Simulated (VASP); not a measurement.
Wanted: the native input for a VASP 6.6.1 run.

| Item | Value |
| --- | --- |
| Task | single point |
| Functional | PBEsol |
| Potentials or basis | VASP PAW PBE potentials, release 64 (Ag) |
| Cutoff | 500 eV |
| k mesh | 17 × 17 × 17 |
| Occupations | fermi-dirac, width 0.1 eV |
| Spin | no spin polarisation |
| Dipole correction | no |
| Further INCAR settings | ALGO = Normal; EDIFF = 1e-06; NBANDS = 12 |

The structure of Ag lies in POSCAR:

```
Ag
1.0
    0.0000000000      1.8917367143      1.8917367143
    1.8917367143      0.0000000000      1.8917367143
    1.8917367143      1.8917367143      0.0000000000
Ag
1
Direct
    0.0000000000      0.0000000000      0.0000000000
```

One way to write it, as run:

INCAR

```
SYSTEM = Ag
  PREC = Accurate
  ENCUT = 500
  EDIFF = 1E-6
  ISMEAR = -1
  SIGMA = 0.1
  LREAL = .False.
  LASPH = .True.
  NELM = 120
  ALGO = Normal
  ISIF = 2
  LWAVE = .False.
  LCHARG = .True.
  GGA = PS
  LELF = .True.
  LVHAR = .True.
  NBANDS = 12
  GGA_COMPAT = .False.
```

KPOINTS

```
regular mesh
0
Gamma
  17 17 17
  0 0 0
```

Potentials or basis: VASP PAW PBE potentials, release 64 (Ag).

Command:

```console
$ cat potpaw_PBE.64/Ag/POTCAR > POTCAR
$ mpirun -np 1 vasp_std > vasp.out
```

Results of the run:

```yaml
Pressure: 43.4 GPa
Band_gap_on_the_k_mesh: zero (an odd number of electrons rules out a gap without spin polarisation)
```

Caveat: the cell stands under pressure; the PAW data sets were made with another functional, which shifts forces and pressure a little.

It took 17 s on 1 thread of Intel Xeon 8259CL, with other jobs on the host, peak memory 0.14 GiB.
